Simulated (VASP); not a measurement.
Runs of VASP 6.6.1 on Gd. The structure is cubic, space group Im-3m (No. 229). The conventional cell has a = 4.050 Å, b = 4.050 Å, c = 4.050 Å, α = 90.00°, β = 90.00°, γ = 90.00°. Gd (site symmetry m-3m) has 14 Gd at 3.51 to 4.05 Å within 4.6 Å. 

| task | level | U | k mesh for the DOS | occupations for the DOS | gap on the mesh (eV) | pressure (GPa) | moment (μB) |
| --- | --- | --- | --- | --- | --- | --- | --- |
| single point | PBE+U | Gd f U = 3.0 eV | - | - | none | 0.3 | 7.82 |
| single point | PBE+U | Gd f U = 8.0 eV | - | - | none | (b) | 7.84 |
| single point | PBE | - | - | - | none | (a) | 7.66 |
| density of states | PBE+U | Gd f U = 6.0 eV | 17 × 17 × 17 | tetrahedron | - | - | 7.83 |

Alike in all rows: potentials or basis VASP PAW PBE potentials, release 64 (Gd); spin collinear, ferromagnetic start; cell as given; k mesh 11 × 11 × 11; cutoff (eV) 520; smearing fermi-dirac 0.03 eV.

Problem. Fill in the values left out.

Solution. (a) 0.2; (b) 0.7.

Caveats: spin-orbit coupling is left out, which moves the levels of the heavy elements; tetrahedron occupations give inexact forces and stress in metals (some runs).

A k mesh can miss the band edges, and the runs leave out spin-orbit coupling on Gd.

A gap of «none» marks levels without a gap at the run's occupations.

Cost: 4 timed runs behind this took 98 s to 3 min of wall time each, on one MPI rank of AMD EPYC 7R43 (Zen 3) or AMD EPYC 9R45 (Zen 5). For example: PBE+U single point (2 runs), 98 s to 1.8 min each; PBE single point, 3 min. Launch command: `mpirun -np 1 vasp_std > vasp.out`. This isn't a like-for-like benchmark. The hosts were shared, so the times are rough.
